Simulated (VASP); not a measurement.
# Al3InSb4 (Cm) in VASP: further runs

Al3InSb4 is run at these levels: PBE; tasks: single point.

All numbers are computed with VASP 6.6.1; they aren't measurements. Logs are shortened: lines on timing, memory, paths and dates and some standing lists are left out, and cuts for length are marked.

## 1. The cell of the first run

It takes space group Cm (No. 8, monoclinic). Conventional cell: a = 14.696 Å, b = 4.433 Å, c = 7.675 Å, α = 90.00°, β = 100.02°, γ = 90.00°. Within 3.5 Å of Al (site symmetry m) lie 4 Sb at 2.68 to 2.70 Å. Al (site symmetry m) has 4 Sb at 2.67 to 2.70 Å within 3.5 Å. Al (site symmetry m) has 4 Sb at 2.65 to 2.68 Å within 3.5 Å. In (site symmetry m) has 4 Sb at 2.80 to 2.83 Å within 3.7 Å. Sb (site symmetry m) has 3 Al at 2.69 Å and 1 In at 2.83 Å within 3.6 Å. Within 3.5 Å of Sb (site symmetry m) lie 4 Al at 2.68 to 2.70 Å. Within 3.5 Å of Sb (site symmetry m) lie 3 Al at 2.67 to 2.68 Å and 1 In at 2.81 Å. Within 3.5 Å of Sb (site symmetry m) lie 2 Al at 2.65 to 2.67 Å and 2 In at 2.80 Å.

## 2. Single point, PBE

Contents of INCAR:

```
SYSTEM = Al3InSb4
PREC = Accurate ; ENCUT = 500
EDIFF = 1E-6 ; ISMEAR = -1
SIGMA = 0.02 ; LREAL = .False.
LASPH = .True. ; NELM = 120
ALGO = Normal ; ISIF = 2
LWAVE = .False. ; LCHARG = .False.
GGA = PE ; NBANDS = 31
GGA_COMPAT = .False.
```

Contents of KPOINTS:

```
Automatic mesh
0
Gamma
  6 6 4
  0 0 0
```

Contents of POSCAR:

```
Al3InSb4
1.0
    7.3477894011     -2.2167402750      0.0003534101
    7.3477894011      2.2167402750      0.0003534101
   -1.3355983792      0.0000000000      7.5577792258
Al In Sb
3 1 4
Direct
   -0.0014310960     -0.0014310960     -0.0039888365
    0.5020371793      0.5020371793      0.5043551295
    0.2499920610      0.2499920610      0.7503967765
    0.7492822027      0.7492822027      0.2490181483
    0.5539188549      0.5539188549      0.1846095875
    0.0646109464      0.0646109464      0.6883402606
    0.8137596595      0.8137596595      0.9251437237
    0.3178301923      0.3178301923      0.4521252103
```

Potentials or basis: VASP PAW PBE potentials, release 64 (Al, In_d, Sb).

Command:

```sh
$ cat potpaw_PBE.64/Al/POTCAR potpaw_PBE.64/In_d/POTCAR potpaw_PBE.64/Sb/POTCAR > POTCAR
$ mpirun -np 1 vasp_std > vasp.out
```

OUTCAR:

```text
SYSTEM = Al3InSb4
   PREC = Accurate
   ENCUT = 500
   EDIFF = 1E-6
   ISMEAR = -1
   LREAL = .False.
   LASPH = .True.
   NELM = 120
   ISIF = 2
   GGA = PE

 ion  position               nearest neighbor table
   1  0.999  0.999  0.996-   7 2.68   5 2.69   5 2.69   6 2.70
   2  0.502  0.502  0.504-   8 2.67   5 2.69   6 2.70   6 2.70
   3  0.250  0.250  0.750-   8 2.65   7 2.67   7 2.67   6 2.68
   4  0.749  0.749  0.249-   8 2.80   8 2.80   7 2.81   5 2.83
   5  0.554  0.554  0.185-   2 2.69   1 2.69   1 2.69   4 2.83
   6  0.065  0.065  0.688-   3 2.68   2 2.70   2 2.70   1 2.70
   7  0.814  0.814  0.925-   3 2.67   3 2.67   1 2.68   4 2.81
   8  0.318  0.318  0.452-   3 2.65   2 2.67   4 2.80   4 2.80

  LATTYP: Found a base centered monoclinic cell.
 ALAT       =    14.6955788192
 B/A-ratio  =     0.3016880522
 C/A-ratio  =     0.5222580511
 COS(beta)  =    -0.1739745911

  Lattice vectors:

 A1 = (   7.3477894011,  -2.2167402750,   0.0003534101)
 A2 = (   7.3477894011,   2.2167402750,   0.0003534101)
 A3 = (  -1.3355983792,   0.0000000000,   7.5577792258)

Analysis of symmetry for initial positions (statically):
=====================================================================
 Subroutine PRICEL returns:
 Original cell was already a primitive cell.

 Routine SETGRP: Setting up the symmetry group for a
 base centered monoclinic supercell.

 Subroutine GETGRP returns: Found  2 space group operations
 (whereof  2 operations were pure point group operations)
 out of a pool of  4 trial point group operations.

The static configuration has the point symmetry C_1h.

Analysis of symmetry for dynamics (positions and initial velocities):
=====================================================================
 Subroutine PRICEL returns:
 Original cell was already a primitive cell.

 Routine SETGRP: Setting up the symmetry group for a
 base centered monoclinic supercell.

 Subroutine GETGRP returns: Found  2 space group operations
 (whereof  2 operations were pure point group operations)
 out of a pool of  4 trial point group operations.

The dynamic configuration has the point symmetry C_1h.

 Subroutine INISYM returns: Found  2 space group operations
 (whereof  2 operations are pure point group operations),
 and found     1 'primitive' translations

----------------------------------------------------------------------------------------

                                     Primitive cell

  volume of cell :     246.2064

  direct lattice vectors                    reciprocal lattice vectors
     7.347789401 -2.216740275  0.000353410     0.068047099 -0.225556420  0.012025172
     7.347789401  2.216740275  0.000353410     0.068047099  0.225556420  0.012025172
    -1.335598379  0.000000000  7.557779226    -0.000006364  0.000000000  0.132312875

  length of vectors
     7.674890661  7.674890661  7.674884355     0.235904029  0.235904029  0.132312875

  position of ions in fractional coordinates (direct lattice)
     0.998568904  0.998568904  0.996011164
     0.502037179  0.502037179  0.504355129
     0.249992061  0.249992061  0.750396776
     0.749282203  0.749282203  0.249018148
     0.553918855  0.553918855  0.184609587
     0.064610946  0.064610946  0.688340261
     0.813759660  0.813759660  0.925143724
     0.317830192  0.317830192  0.452125210

  ion indices of the primitive-cell ions
   primitive index   ion index
                 1           1
                 2           2
                 3           3
                 4           4
                 5           5
                 6           6
                 7           7
                 8           8

----------------------------------------------------------------------------------------

 KPOINTS: Automatic mesh

Automatic generation of k-mesh.
 Grid dimensions read from file:
 generate k-points for:    6    6    4

 Generating k-lattice:

  Cartesian coordinates                     Fractional coordinates (reciprocal lattice)
     0.011341183 -0.037592737  0.002004195     0.166666667  0.000000000 -0.000000000
     0.011341183  0.037592737  0.002004195     0.000000000  0.166666667 -0.000000000
    -0.000001591  0.000000000  0.033078219    -0.000000000 -0.000000000  0.250000000

  Length of vectors
     0.039317338  0.039317338  0.033078219

  Shift w.r.t. Gamma in fractional coordinates (k-lattice)
     0.000000000  0.000000000  0.000000000

 Subroutine IBZKPT returns following result:
 ===========================================

 Found     47 irreducible k-points:

 Following reciprocal coordinates:
            Coordinates               Weight
  0.000000  0.000000  0.000000      1.000000
  0.166667 -0.000000 -0.000000      4.000000
  0.333333  0.000000  0.000000      4.000000
  0.500000  0.000000 -0.000000      2.000000
  0.166667  0.166667 -0.000000      2.000000
  0.333333  0.166667 -0.000000      4.000000
[... 16 lines left out ...]
 -0.333333  0.166667  0.250000      4.000000
 -0.166667  0.166667  0.250000      4.000000
 [... further k-points ...]
   k-points           NKPTS =     47   k-points in BZ     NKDIM =     47   number of bands    NBANDS=     31
   number of dos      NEDOS =    301   number of ions     NIONS =      8
   total plane-waves  NPLWV = 175616
   dimension x,y,z NGX =    56 NGY =   56 NGZ =   56
   dimension x,y,z NGXF=   112 NGYF=  112 NGZF=  112
   ions per type =               3   1   4
   NGX,Y,Z   is equivalent  to a cutoff of  12.13, 12.13, 12.13 a.u.
   NGXF,Y,Z  is equivalent  to a cutoff of  24.26, 24.26, 24.26 a.u.
 SYSTEM =  Al3InSb4
   PREC   = accura    normal or accurate (medium, high low for compatibility)
   ISTART =      0    job   : 0-new  1-cont  2-samecut
   ICHARG =      2    charge: 1-file 2-atom 10-const
   ISPIN  =      1    spin polarized calculation?
   LNONCOLLINEAR =      F non collinear calculations
   LSORBIT =      F    spin-orbit coupling
   LASPH  =      T    aspherical Exc in radial PAW
   ENCUT  =  500.0 eV  36.75 Ry    6.06 a.u.  13.99 13.99 13.99*2*pi/ulx,y,z
   NELM   =    120;   NELMIN=  2; NELMDL= -5     # of ELM steps
   EDIFF  = 0.1E-05   stopping-criterion for ELM
   LREAL  =      F    real-space projection
   EDIFFG = 0.1E-04   stopping-criterion for IOM
   NSW    =      0    number of steps for IOM
   IBRION =     -1    ionic relax: 0-MD 1-quasi-New 2-CG
   NFREE  =      0    steps in history (QN), initial steepest desc. (CG)
   ISIF   =      2    stress and relaxation
   ISYM   =      2    0-nonsym 1-usesym 2-fastsym
   POTIM  = 0.5000    time-step for ionic-motion
   TEBEG  =    0.0;   TEEND  =   0.0 temperature during run
   PSTRESS=    0.0 pullay stress
   NELECT =      42.0000    total number of electrons
   NUPDOWN=      -1.0000    fix difference up-down
   EMIN   =  10.00;   EMAX   =-10.00  energy-range for DOS
   EFERMI =   0.00;   METHOD = LEGACY
   ISMEAR =    -1;   SIGMA  =   0.02  broadening in eV -4-tet -1-fermi 0-gaus
   EFERMI_NEDOS =   21; number of points for ismear=-14 and -15
   IALGO  =     38    algorithm
   IMIX   =      4    mixing-type and parameters
     AMIX     =   0.40;   BMIX     =  1.00
     AMIX_MAG =   1.60;   BMIX_MAG =  1.00
  volume/ion in A,a.u.               =      30.78       207.69
  Fermi-wavevector in a.u.,A,eV,Ry     =   0.907942  1.715762 11.216082  0.824359
  Thomas-Fermi vector in A             =   2.031809
   LORBIT       =      0    0 simple, 1 ext, 2 COOP (PROOUT), +10 PAW based schemes
   GGA     = PE    functional components
   LHFCALC =     F    Hartree Fock is set to
   AEXX    =    0.0000 exact exchange contribution
   IVDW    =     0    specifies the selected vdW correction
   LEPSILON=     F    determine dielectric tensor
   LRPA    =     F    only Hartree local field effects (RPA)
 non-spin polarized calculation
  energy-cutoff  :      500.00
  volume of cell :      246.21
 maximum number of plane-waves:      6268
   NGX = 27   NGY = 27   NGZ = 27

 number of electron      41.9999997 magnetization

 Free energy of the ion-electron system (eV)
  ---------------------------------------------------
  ext. energy  EPLUGINS =         0.00000000
  ---------------------------------------------------
  free energy    TOTEN  =       -31.49475364 eV

  energy without entropy =      -31.49475364  energy(sigma->0) =      -31.49475364

 E-fermi :   5.1329     XC(G=0):  -8.5849

 val. band max:        4.7531303499   @ k =   0.0000   0.0000   0.0000
 cond. band min:       5.6580297080   @ k =   0.0000   0.0000   0.0000
 fundamental gap:      0.9048993580
 Fermi energy:         5.1328662196

 k-point     1 :       0.0000    0.0000    0.0000
  band No.  band energies     occupation
      1      -9.6828      2.00000
      2      -9.6575      2.00000
      3      -9.6390      2.00000
      4      -9.5804      2.00000
      5      -9.5766      2.00000
      6      -5.9096      2.00000
[... 23 lines left out ...]
     30       8.4833      0.00000
     31       8.8188      0.00000

 k-point     2 :       0.1667   -0.0000   -0.0000
  band No.  band energies     occupation
      1      -9.6803      2.00000
      2      -9.6567      2.00000
      3      -9.6428      2.00000
      4      -9.5793      2.00000
      5      -9.5788      2.00000
      6      -5.7291      2.00000
[... 23 lines left out ...]
     30       8.3783      0.00000
     31       8.6573      0.00000

 k-point     3 :       0.3333    0.0000    0.0000
  band No.  band energies     occupation
      1      -9.6860      2.00000
      2      -9.6551      2.00000
      3      -9.6404      2.00000
      4      -9.5847      2.00000
      5      -9.5747      2.00000
      6      -5.2266      2.00000
[... 703 lines left out ...]
     30       9.0784      0.00000
     31       9.5408      0.00000

 k-point    24 :      -0.1667    0.1667    0.2500
  band No.  band energies     occupation
      1      -9.6861      2.00000
      2      -9.6549      2.00000
      3      -9.6406      2.00000
      4      -9.5847      2.00000
      5      -9.5746      2.00000
      6      -5.1787      2.00000
[... 23 lines left out ...]
     30       9.1164      0.00000
     31       9.3832      0.00000

 [... further k-points ...]

------------------------ aborting loop because EDIFF is reached ----------------------------------------

  FORCE on cell =-STRESS in cart. coord.  units (eV):
  Direction    XX          YY          ZZ          XY          YZ          ZX
  --------------------------------------------------------------------------------------
  -------------------------------------------------------------------------------------
  Total        2.1593521      2.1717816      2.1432063      0.0000000      0.0000000     -0.0023690
  in kB       14.0518871     14.1327711     13.9468186      0.0000000      0.0000000     -0.0154163
  external PRESSURE =      14.0438256 kB  Pullay stress =       0.0000000 kB

 VOLUME and BASIS-vectors are now :
 -----------------------------------------------------------------------------
  energy-cutoff  :      500.00
  volume of cell :      246.21
      direct lattice vectors                 reciprocal lattice vectors
     7.347789401 -2.216740275  0.000353410     0.068047099 -0.225556420  0.012025172
     7.347789401  2.216740275  0.000353410     0.068047099  0.225556420  0.012025172
    -1.335598379  0.000000000  7.557779226    -0.000006364  0.000000000  0.132312875

 POSITION                                       TOTAL-FORCE (eV/Angst)
 -----------------------------------------------------------------------------------
     13.34428      0.00000      7.52834         0.010319      0.000000     -0.004277
      6.70411      0.00000      3.81216         0.013590      0.000000      0.008681
      2.67155      0.00000      5.67151        -0.010994      0.000000      0.008368
     10.67855      0.00000      1.88255        -0.008516      0.000000     -0.008097
      7.89359      0.00000      1.39563        -0.031716      0.000000     -0.004742
      0.03015      0.00000      5.20237        -0.004492      0.000000     -0.001978
     10.72305      0.00000      6.99261         0.013642      0.000000     -0.025638
      4.06684      0.00000      3.41729         0.018167      0.000000      0.027683
 -----------------------------------------------------------------------------------
    total drift:                               -0.000213     -0.000000     -0.000254

  FREE ENERGIE OF THE ION-ELECTRON SYSTEM (eV)
  ---------------------------------------------------
  free  energy   TOTEN  =       -31.4947536357 eV

  energy  without entropy=      -31.4947536357  energy(sigma->0) =      -31.49475364
```

Run time: 13 min. Hardware: 1 thread of Oxide Virtual Turin-like, shared host; peak memory 0.6 GiB.

What came out:

```yaml
Free_energy: -31.4948 eV
Pressure: 1.4 GPa
Largest_force: 0.033 eV/Å
Band_gap_on_the_k_mesh: 0.90 eV
```

Forces on the atoms (eV/Å):
```
Al   0.010  0.000 -0.004
Al   0.014  0.000  0.009
Al  -0.011  0.000  0.008
In  -0.009  0.000 -0.008
Sb  -0.032  0.000 -0.005
Sb  -0.004  0.000 -0.002
Sb   0.014  0.000 -0.026
Sb   0.018  0.000  0.028
```

Levels at points of the mesh, in eV from the valence-band top:
```
           k point  band 17  band 18  band 19  band 20  band 21  band 22  band 23  band 24  band 25  band 26
(0.00, 0.00, 0.00)    -1.00    -0.96    -0.10    -0.05     0.00     0.90     1.00     1.68     1.97     2.98
(0.50, 0.00, 0.00)    -2.49    -2.23    -2.18    -1.52    -1.38     2.37     2.45     2.61     2.80     3.40
(0.50, 0.50, 0.00)    -0.98    -0.77    -0.77    -0.46    -0.34     0.93     1.25     1.28     1.35     1.61
(0.00, 0.00, 0.50)    -1.46    -1.12    -1.04    -0.96    -0.74     1.83     2.00     2.15     2.44     2.89
(0.50, 0.00, 0.50)    -2.21    -1.82    -1.58    -0.97    -0.94     0.93     1.22     1.32     1.69     2.08
(0.50, 0.50, 0.50)    -1.82    -1.63    -1.61    -0.79    -0.42     1.59     1.77     2.01     2.20     2.71
```

Caveat: spin-orbit coupling is left out, which moves the levels of the heavy elements.

## 3. Single point, PBE

This run uses another cell than the first one, of 31.57 Å³/atom.

Contents of INCAR:

```
  ALGO = Normal
  EDIFF = 1E-6
  ENCUT = 500
  GGA = PE
  GGA_COMPAT = F
  ISIF = 2
  ISMEAR = -1
  LASPH = T
  LCHARG = T
  LELF = T
  LREAL = F
  LVHAR = T
  LWAVE = F
  NBANDS = 31
  NELM = 120
  PREC = Accurate
  SIGMA = 0.02
```

Contents of KPOINTS:

```
k-points
0
Gamma
  6 6 4
```

Contents of POSCAR:

```
Al3InSb4
1.0
    7.4119922133     -2.2357741054      0.0003861115
    7.4119922133      2.2357741054      0.0003861115
   -1.3472378248      0.0000000000      7.6205199165
Al In Sb
3 1 4
Direct
   -0.0015310986     -0.0015310986     -0.0041462309
    0.5021585580      0.5021585580      0.5046097199
    0.2500205372      0.2500205372      0.7503431842
    0.7492117246      0.7492117246      0.2490222133
    0.5535372029      0.5535372029      0.1844891681
    0.0647087393      0.0647087393      0.6884112592
    0.8138001664      0.8138001664      0.9245857575
    0.3180941703      0.3180941703      0.4526849285
```

Potentials or basis: VASP PAW PBE potentials, release 64 (Al, In_d, Sb).

Command:

```sh
$ cat potpaw_PBE.64/Al/POTCAR potpaw_PBE.64/In_d/POTCAR potpaw_PBE.64/Sb/POTCAR > POTCAR
$ mpirun -np 1 vasp_std > vasp.out
```

Run time: 16 min. Hardware: 1 thread of Oxide Virtual Turin-like, shared host; peak memory 0.62 GiB.

The run converged. Its results:

- Free energy: -31.5250 eV
- Pressure: 0.1 GPa
- Largest force: 0.021 eV/Å
- Band gap on the k mesh: 0.72 eV

Forces on the atoms (eV/Å):
```
Al  -0.001  0.000 -0.004
Al  -0.001  0.000  0.003
Al  -0.002  0.000  0.001
In   0.005  0.000  0.001
Sb   0.015  0.000  0.002
Sb   0.000  0.000  0.000
Sb  -0.007  0.000  0.015
Sb  -0.009  0.000 -0.019
```

Levels at points of the mesh, in eV from the valence-band top:
| k point | band 18 | band 19 | band 20 | band 21 | band 22 | band 23 | band 24 | band 25 |
| --- | --- | --- | --- | --- | --- | --- | --- | --- |
| (0.00, 0.00, 0.00) | -0.93 | -0.10 | -0.05 | 0.00 | 0.72 | 0.94 | 1.68 | 1.96 |
| (0.50, 0.00, 0.00) | -2.16 | -2.11 | -1.48 | -1.33 | 2.32 | 2.44 | 2.55 | 2.76 |
| (0.50, 0.50, 0.00) | -0.76 | -0.75 | -0.44 | -0.32 | 0.87 | 1.21 | 1.27 | 1.35 |
| (0.00, 0.00, 0.50) | -1.09 | -1.02 | -0.93 | -0.70 | 1.81 | 1.97 | 2.09 | 2.38 |
| (0.50, 0.00, 0.50) | -1.77 | -1.52 | -0.95 | -0.91 | 0.88 | 1.25 | 1.33 | 1.69 |
| (0.50, 0.50, 0.50) | -1.58 | -1.55 | -0.78 | -0.40 | 1.59 | 1.76 | 1.92 | 2.13 |

Caveat: semilocal functionals underestimate gaps, and a narrow one can read as zero; spin-orbit coupling is left out, which moves the levels of the heavy elements. A k mesh can miss the band edges.
